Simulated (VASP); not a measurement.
Set up this calculation in VASP 6.6.1, as the native input.

* Task: single point
* Functional: r2SCAN
* Dispersion: rVV10
* Potentials or basis: VASP PAW PBE potentials, release 64 (Ga_d, Sb)
* Cutoff: 550 eV
* k mesh: 6 × 6 × 6
* Occupations: gaussian, width 0.01 eV
* Spin: no spin polarisation
* Dipole correction: no
* Further INCAR settings: ALGO = Normal; EDIFF = 1e-06; NBANDS = 16

GaSb:

```xyz
2
Lattice="0.0000 3.0519 3.0519 3.0519 0.0000 3.0519 3.0519 3.0519 0.0000" Properties=species:S:1:pos:R:3 pbc="T T T"
Ga    0.0000    0.0000    0.0000
Sb    1.5260    1.5260    1.5260
```

The input as run:

POSCAR

```
GaSb
1.0
    0.0000000000      3.0519361465      3.0519361465
    3.0519361465      0.0000000000      3.0519361465
    3.0519361465      3.0519361465      0.0000000000
Ga Sb
1 1
Direct
    0.0000000000      0.0000000000      0.0000000000
    0.2500000000      0.2500000000      0.2500000000
```

INCAR.step1

```
ALGO     = Normal         # electronic algorithm
EDIFF    = 1E-5           # SCF threshold, eV
ENCUT    = 550            # plane-wave cutoff, eV
GGA      = PE             # functional
GGA_COMPAT= F            
ISMEAR   = 0              # smearing method
LASPH    = T              # aspherical terms in the spheres
LCHARG   = F              # write CHGCAR
LREAL    = F              # projectors in reciprocal space
LWAVE    = T              # write WAVECAR
NBANDS   = 16             # bands
NELM     = 120            # most SCF steps
PREC     = Accurate       # precision mode
SIGMA    = 0.01           # smearing width, eV
```

INCAR.step2

```
ALGO     = Normal         # electronic algorithm
BPARAM   = 11.95        
CPARAM   = 0.0093       
EDIFF    = 1E-6           # SCF threshold, eV
ENCUT    = 550            # plane-wave cutoff, eV
GGA_COMPAT= F            
ISIF     = 2              # what is computed and relaxed
ISMEAR   = 0              # smearing method
ISTART   = 1            
IVDW_NL  = 2            
LASPH    = T              # aspherical terms in the spheres
LCHARG   = F              # write CHGCAR
LMIXTAU  = T            
LREAL    = F              # projectors in reciprocal space
LUSE_VDW = T            
LWAVE    = F              # write WAVECAR
METAGGA  = R2SCAN         # meta-GGA
NBANDS   = 16             # bands
NELM     = 120            # most SCF steps
PREC     = Accurate       # precision mode
SIGMA    = 0.01           # smearing width, eV
```

KPOINTS

```
k-points
0
Gamma
  6 6 6
```

Potentials or basis: VASP PAW PBE potentials, release 64 (Ga_d, Sb).

Launch:

```sh
$ cat potpaw_PBE.64/Ga_d/POTCAR potpaw_PBE.64/Sb/POTCAR > POTCAR
$ cp INCAR.step1 INCAR
$ mpirun -np 1 vasp_std > vasp.out
$ cp INCAR.step2 INCAR
$ mpirun -np 1 vasp_std > vasp.out
```

Results of the run:

```json
{"Pressure": "0.2 GPa", "Band gap on the k mesh": "0.50 eV"}
```

Caveat: semilocal functionals underestimate gaps, and a narrow one can read as zero; the PAW data sets were made with another functional, which shifts forces and pressure a little; spin-orbit coupling is left out, which moves the levels of the heavy elements.

It took 3.4 min on 1 thread of Intel Xeon 8481C, on a shared host, peak memory 0.39 GiB.
